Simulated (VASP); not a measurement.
HfTa:

```xyz
4
Lattice="2.5475 -5.2971 0.0000 2.5475 5.2971 0.0000 0.0000 0.0000 3.0867" Properties=species:S:1:pos:R:3 pbc="T T T"
Hf    2.5475   -1.2987    2.3150
Hf    2.5475    1.2987    0.7717
Ta    2.5475   -4.1517    2.3150
Ta    2.5475    4.1517    0.7717
```

```yaml
Program: VASP 6.6.1
Task: relaxation of cell and atoms
Functional: PBE
Potentials_or_basis: VASP PAW PBE potentials, release 64 (Hf_pv, Ta_pv)
Cutoff: 600 eV
k_mesh: 4 × 4 × 6
Occupations: gaussian, width 0.1 eV
Spin: no spin polarisation
```

At the start: pressure 0.2 GPa; volume 20.83 Å³/atom.

Problem. Where does the relaxation end?

Solution. Over 12 steps the energy falls by 3.9 meV/atom and the volume is 20.95 Å³/atom (+0.6 %); space group Cmcm (No. 63, to 0.1 Å) before and after.

The path:
| step | energy change (eV) | largest force (eV/Å) | pressure (GPa) | volume (Å³) |
| --- | --- | --- | --- | --- |
| 1 | 0.0000 | 0.2074 | 0.23 | 83.31 |
| 2 | -0.0076 | 0.1506 | -0.20 | 83.67 |
| 3 | -0.0098 | 0.1320 | -0.77 | 84.15 |
| 4 | -0.0131 | 0.1024 | -0.01 | 83.78 |
| 5 | -0.0134 | 0.0885 | 0.22 | 83.67 |
| 6 | -0.0150 | 0.0588 | 0.01 | 83.79 |
| 7 | -0.0152 | 0.0464 | -0.04 | 83.83 |
| 8 | -0.0150 | 0.0227 | -0.18 | 83.93 |
| 9 | -0.0153 | 0.0407 | -0.10 | 83.86 |
| 10 | -0.0153 | 0.0430 | -0.08 | 83.85 |
| 11 | -0.0153 | 0.0416 | -0.08 | 83.86 |
| 12 | -0.0155 | 0.0311 | 0.01 | 83.80 |

Final structure:
```xyz
4
Lattice="2.5314 -5.2289 0.0000 2.5314 5.2289 0.0000 0.0000 0.0000 3.1653" Properties=species:S:1:pos:R:3 pbc="T T T"
Hf    2.5314   -1.2816    2.3740
Hf    2.5314    1.2816    0.7913
Ta    2.5314   -4.1333    2.3740
Ta    2.5314    4.1333    0.7913
```

The PBE cell relaxation behind this (4 atoms in its input) took 30 min (wall time) on one MPI rank of AMD EPYC 7R13. Command: `mpirun -np 1 vasp_std > vasp.out`. The host was shared with other jobs.
